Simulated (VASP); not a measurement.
## CaF2: single point with PBE

Crystal: CaF2.

```xyz
3
Lattice="3.7496 0.0000 0.0000 0.0000 3.7496 0.0000 0.0000 0.0000 3.0229" Properties=species:S:1:pos:R:3 pbc="T T T"
Ca    0.0000    0.0000    1.5114
F     0.0000    1.8748    0.0000
F     1.8748    0.0000    0.0000
```

```json
{"Program": "VASP 6.6.1", "Task": "single point", "Functional": "PBE", "Potentials or basis": "VASP PAW PBE potentials, release 64 (Ca_sv, F)", "Cutoff": "600 eV", "k mesh": "4 × 4 × 5", "Occupations": "gaussian, width 0.01 eV", "Spin": "no spin polarisation", "Dipole correction": "no", "Further INCAR settings": "ALGO = Normal; EDIFF = 1e-06; NBANDS = 19"}
```

The pressure is -0.1 GPa and the band gap on the k mesh is 5.15 eV, indirect (least direct gap 5.74 eV).

Levels at points of the mesh, in eV from the valence-band top:
| k point | band 8 | band 9 | band 10 | band 11 | band 12 | band 13 | band 14 | band 15 | band 16 | band 17 |
| --- | --- | --- | --- | --- | --- | --- | --- | --- | --- | --- |
| (0.00, 0.00, 0.00) | -2.32 | -1.44 | -1.06 | -0.58 | -0.58 | 5.15 | 6.48 | 7.60 | 8.28 | 9.04 |
| (0.50, 0.00, 0.00) | -1.77 | -1.60 | -1.54 | -1.38 | -1.24 | 6.30 | 7.83 | 8.28 | 9.10 | 9.32 |
| (0.50, 0.50, 0.00) | -2.99 | -1.58 | -1.58 | -1.11 | -0.07 | 7.14 | 7.72 | 9.88 | 10.05 | 10.05 |

Run time: 16 s on 1 thread of Intel Xeon 6975P-C, on a shared host, peak memory 0.16 GiB.

A k mesh can miss the band edges.
